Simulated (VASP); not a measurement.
# Ca (I4/mmm) in VASP: further runs

Ca is run at these levels: r2SCAN; tasks: single point.

Program: VASP 6.6.1. These are calculated values, not measurements. Logs are shortened: lines on timing, memory, paths and dates and some standing lists are left out, and cuts for length are marked.

## Step 1: The cell of the first run

The structure is tetragonal, space group I4/mmm (No. 139). The conventional cell has a = 4.547 Å, b = 4.547 Å, c = 4.480 Å, α = 90.00°, β = 90.00°, γ = 90.00°. Within 5.1 Å of Ca (site symmetry 4/mmm) lie 14 Ca at 3.92 to 4.55 Å.

## Step 2: Single point, r2SCAN (strain +0.015 along x and y, +0.000 along z)

The input, POSCAR:

```
Ca
1.0
   -2.2736000000      2.2736000000      2.2400000000
    2.2736000000     -2.2736000000      2.2400000000
    2.2736000000      2.2736000000     -2.2400000000
Ca
1
Direct
    0.0000000000      0.0000000000      0.0000000000
```

The input, INCAR.step1:

```
PREC = Accurate
ENCUT = 520
ISMEAR = 0
SIGMA = 0.15
LREAL = False
LASPH = True
NELM = 80
NBANDS = 11
GGA = PE
ALGO = Normal
EDIFF = 1E-4
LWAVE = True
LCHARG = False
```

The input, INCAR.step2:

```
PREC = Accurate
ENCUT = 520
EDIFF = 1E-6
ISMEAR = 0
SIGMA = 0.15
LREAL = False
LASPH = True
NELM = 80
ALGO = Normal
ISIF = 2
LWAVE = False
LCHARG = False
METAGGA = R2SCAN
LMIXTAU = True
NBANDS = 11
ISTART = 1
```

The input, KPOINTS:

```
Automatic mesh
0
Gamma
  16 16 16
```

Potentials or basis: VASP PAW PBE potentials, release 64 (Ca_sv).

Started as:

```
cat potpaw_PBE.64/Ca_sv/POTCAR > POTCAR
cp INCAR.step1 INCAR
mpirun -np 1 vasp_std > vasp.out
cp INCAR.step2 INCAR
mpirun -np 1 vasp_std > vasp.out
```

OUTCAR:

```text
PREC = Accurate
   ENCUT = 520
   EDIFF = 1E-6
   ISMEAR = 0
   LREAL = False
   LASPH = True
   NELM = 80
   ISIF = 2
   METAGGA = R2SCAN
   ISTART = 1

 ion  position               nearest neighbor table
   1  0.000  0.000  0.000-

  LATTYP: Found a body centered tetragonal cell.
 ALAT       =     4.5472000000
 C/A-ratio  =     0.9852216749

  Lattice vectors:

 A1 = (  -2.2736000000,   2.2736000000,   2.2400000000)
 A2 = (   2.2736000000,  -2.2736000000,   2.2400000000)
 A3 = (   2.2736000000,   2.2736000000,  -2.2400000000)

Analysis of symmetry for initial positions (statically):
=====================================================================
 Subroutine PRICEL returns:
 Original cell was already a primitive cell.

 Routine SETGRP: Setting up the symmetry group for a
 body centered tetragonal supercell.

 Subroutine GETGRP returns: Found 16 space group operations
 (whereof 16 operations were pure point group operations)
 out of a pool of 16 trial point group operations.

The static configuration has the point symmetry D_4h.

Analysis of symmetry for dynamics (positions and initial velocities):
=====================================================================
 Subroutine PRICEL returns:
 Original cell was already a primitive cell.

 Routine SETGRP: Setting up the symmetry group for a
 body centered tetragonal supercell.

 Subroutine GETGRP returns: Found 16 space group operations
 (whereof 16 operations were pure point group operations)
 out of a pool of 16 trial point group operations.

The dynamic configuration has the point symmetry D_4h.

 Subroutine INISYM returns: Found 16 space group operations
 (whereof 16 operations are pure point group operations),
 and found     1 'primitive' translations

----------------------------------------------------------------------------------------

                                     Primitive cell

  volume of cell :      46.3165

  direct lattice vectors                    reciprocal lattice vectors
    -2.273600000  2.273600000  2.240000000     0.000000000  0.219915552  0.223214286
     2.273600000 -2.273600000  2.240000000     0.219915552  0.000000000  0.223214286
     2.273600000  2.273600000 -2.240000000     0.219915552  0.219915552  0.000000000

  length of vectors
     3.918687780  3.918687780  3.918687780     0.313348795  0.313348795  0.311007557

  position of ions in fractional coordinates (direct lattice)
[... 83 lines left out ...]
   ISIF   =      2    stress and relaxation
   ISYM   =      2    0-nonsym 1-usesym 2-fastsym
   POTIM  = 0.5000    time-step for ionic-motion
   TEBEG  =    0.0;   TEEND  =   0.0 temperature during run
   PSTRESS=    0.0 pullay stress
   NELECT =      10.0000    total number of electrons
   NUPDOWN=      -1.0000    fix difference up-down
   EMIN   =  10.00;   EMAX   =-10.00  energy-range for DOS
   EFERMI =   0.00;   METHOD = LEGACY
   ISMEAR =     0;   SIGMA  =   0.15  broadening in eV -4-tet -1-fermi 0-gaus
   EFERMI_NEDOS =   21; number of points for ismear=-14 and -15
   IALGO  =     38    algorithm
   IMIX   =      4    mixing-type and parameters
     AMIX     =   0.40;   BMIX     =  1.00
     AMIX_MAG =   1.60;   BMIX_MAG =  1.00
  volume/ion in A,a.u.               =      46.32       312.56
  Fermi-wavevector in a.u.,A,eV,Ry     =   0.982116  1.855930 13.123525  0.964552
  Thomas-Fermi vector in A             =   2.113174
   LORBIT       =      0    0 simple, 1 ext, 2 COOP (PROOUT), +10 PAW based schemes
   METAGGA = R2SCAN    functional components
   LHFCALC =     F    Hartree Fock is set to
   AEXX    =    0.0000 exact exchange contribution
   IVDW    =     0    specifies the selected vdW correction
   LEPSILON=     F    determine dielectric tensor
   LRPA    =     F    only Hartree local field effects (RPA)
 non-spin polarized calculation
 Gauss-broadening in eV      SIGMA  =   0.15
  energy-cutoff  :      520.00
  volume of cell :       46.32
 maximum number of plane-waves:      1264
 NGX is ok and might be reduce to    30

 number of electron       9.9999999 magnetization

 Free energy of the ion-electron system (eV)
  ---------------------------------------------------
  ext. energy  EPLUGINS =         0.00000000
  ---------------------------------------------------
  free energy    TOTEN  =        -7.01566358 eV

  energy without entropy =       -7.00045246  energy(sigma->0) =       -7.00805802

 E-fermi :   1.6848     XC(G=0):  -7.9194

 val. band max:        1.6842292298   @ k =  -0.3750  -0.4375   0.3750
 cond. band min:       1.6871397169   @ k =  -0.4375  -0.4375   0.1875
 fundamental gap:      0.0029104871
 Fermi energy:         1.6847602595

 k-point     1 :       0.0000    0.0000    0.0000
  band No.  band energies     occupation
      1     -42.3765      2.00000
      2     -22.4118      2.00000
      3     -22.4107      2.00000
      4     -22.4106      2.00000
      5      -2.4715      2.00000
      6       4.1694      0.00000
      7       4.2354      0.00000
      8       4.2354      0.00000
      9       5.1732      0.00000
     10       5.2527      0.00000
     11      11.9513      0.00000
[... 309 lines left out ...]
 k-point    24 :      -0.0625    0.0625    0.0000
  band No.  band energies     occupation
      1     -42.3762      2.00000
      2     -22.4147      2.00000
      3     -22.4131      2.00000
      4     -22.4106      2.00000
      5      -2.4026      2.00000
      6       4.1428      0.00000
      7       4.1930      0.00000
      8       4.2852      0.00000
      9       5.1199      0.00000
     10       5.2516      0.00000
     11      11.8206      0.00000

 [... further k-points ...]

------------------------ aborting loop because EDIFF is reached ----------------------------------------

  FORCE on cell =-STRESS in cart. coord.  units (eV):
  Direction    XX          YY          ZZ          XY          YZ          ZX
  --------------------------------------------------------------------------------------
  -------------------------------------------------------------------------------------
  Total       -0.3031696     -0.3031696     -0.2971031      0.0000000      0.0000000      0.0000000
  in kB      -10.4872143    -10.4872143    -10.2773632      0.0000000      0.0000000      0.0000000
  external PRESSURE =     -10.4172639 kB  Pullay stress =       0.0000000 kB

 VOLUME and BASIS-vectors are now :
 -----------------------------------------------------------------------------
  energy-cutoff  :      520.00
  volume of cell :       46.32
      direct lattice vectors                 reciprocal lattice vectors
    -2.273600000  2.273600000  2.240000000     0.000000000  0.219915552  0.223214286
     2.273600000 -2.273600000  2.240000000     0.219915552  0.000000000  0.223214286
     2.273600000  2.273600000 -2.240000000     0.219915552  0.219915552  0.000000000

 POSITION                                       TOTAL-FORCE (eV/Angst)
 -----------------------------------------------------------------------------------
      0.00000      0.00000      0.00000         0.000000     -0.000000     -0.000000
 -----------------------------------------------------------------------------------
    total drift:                               -0.000000      0.000000      0.000000

  FREE ENERGIE OF THE ION-ELECTRON SYSTEM (eV)
  ---------------------------------------------------
  free  energy   TOTEN  =        -7.0156635828 eV

  energy  without entropy=       -7.0004524599  energy(sigma->0) =       -7.00805802
```

OUTCAR.step1:

```text
PREC = Accurate
   ENCUT = 520
   ISMEAR = 0
   LREAL = False
   LASPH = True
   NELM = 80
[... 554 lines left out ...]

 POSITION                                       TOTAL-FORCE (eV/Angst)
 -----------------------------------------------------------------------------------
      0.00000      0.00000      0.00000         0.000000      0.000000      0.000000
 -----------------------------------------------------------------------------------
    total drift:                               -0.000000     -0.000000      0.000000

  FREE ENERGIE OF THE ION-ELECTRON SYSTEM (eV)
  ---------------------------------------------------
  free  energy   TOTEN  =        -1.9041297478 eV

  energy  without entropy=       -1.8861292525  energy(sigma->0) =       -1.89512950
```

Wall time 6.4 min (1 thread of Intel Xeon Platinum 8559C (Emerald Rapids), shared host); peak memory 0.3 GiB.

What came out:

* Free energy: -7.0157 eV
* Pressure: -1.0 GPa
* Band gap on the k mesh: zero (bands 5 and 6 overlap by 0.62 eV)

Caveat: the cell differs from its parent crystal (strain +0.015 along x and y, +0.000 along z); the PAW data sets were made with another functional, which shifts forces and pressure a little.

## Step 3: Single point, r2SCAN (strain +0.030 along x and y, -0.015 along z)

The input, POSCAR:

```
Ca
1.0
   -2.3072000000      2.3072000000      2.2064000000
    2.3072000000     -2.3072000000      2.2064000000
    2.3072000000      2.3072000000     -2.2064000000
Ca
1
Direct
    0.0000000000      0.0000000000      0.0000000000
```

The input, INCAR.step1:

```
PREC = Accurate
ENCUT = 520
ISMEAR = 0
SIGMA = 0.15
LREAL = F
LASPH = T
NELM = 80
NBANDS = 11
GGA = PE
ALGO = Normal
EDIFF = 1E-4
LWAVE = T
LCHARG = F
```

The input, INCAR.step2:

```
PREC = Accurate
ENCUT = 520
EDIFF = 1E-6
ISMEAR = 0
SIGMA = 0.15
LREAL = F
LASPH = T
NELM = 80
ALGO = Normal
ISIF = 2
LWAVE = F
LCHARG = T
METAGGA = R2SCAN
LMIXTAU = T
LELF = T
LVHAR = T
NBANDS = 11
ISTART = 1
```

KPOINTS is that of step 2.

Potentials or basis: VASP PAW PBE potentials, release 64 (Ca_sv).

Started as:

```
cat potpaw_PBE.64/Ca_sv/POTCAR > POTCAR
cp INCAR.step1 INCAR
mpirun -np 1 vasp_std > vasp.out
cp INCAR.step2 INCAR
mpirun -np 1 vasp_std > vasp.out
```

Run time: 7.4 min. Hardware: 1 thread of Intel Xeon Platinum 8559C (Emerald Rapids), shared host; peak memory 0.3 GiB.

The run converged. Its results:

* Free energy: -7.0108 eV
* Pressure: -1.2 GPa
* Band gap on the k mesh: zero (bands 5 and 6 overlap by 0.68 eV)

Stress tensor (GPa, compression positive):
```
-1.29  0.00  0.00
 0.00 -1.29  0.00
 0.00  0.00 -1.16
```

Levels at points of the mesh, in eV from the Fermi level:
```csv
k point,band 3,band 4,band 5,band 6,band 7,band 8
"(0.00, 0.00, 0.00)",-24.13,-24.13,-4.13,2.38,2.58,2.58
"(0.50, 0.00, 0.00)",-24.17,-24.13,-0.77,-0.16,1.49,3.43
"(0.50, 0.50, 0.00)",-24.17,-24.13,-0.88,-0.31,1.74,3.25
"(0.50, 0.50, 0.50)",-24.21,-24.20,0.20,0.30,3.51,3.51
```

Caveat: the cell differs from its parent crystal (strain +0.030 along x and y, -0.015 along z); the PAW data sets were made with another functional, which shifts forces and pressure a little.
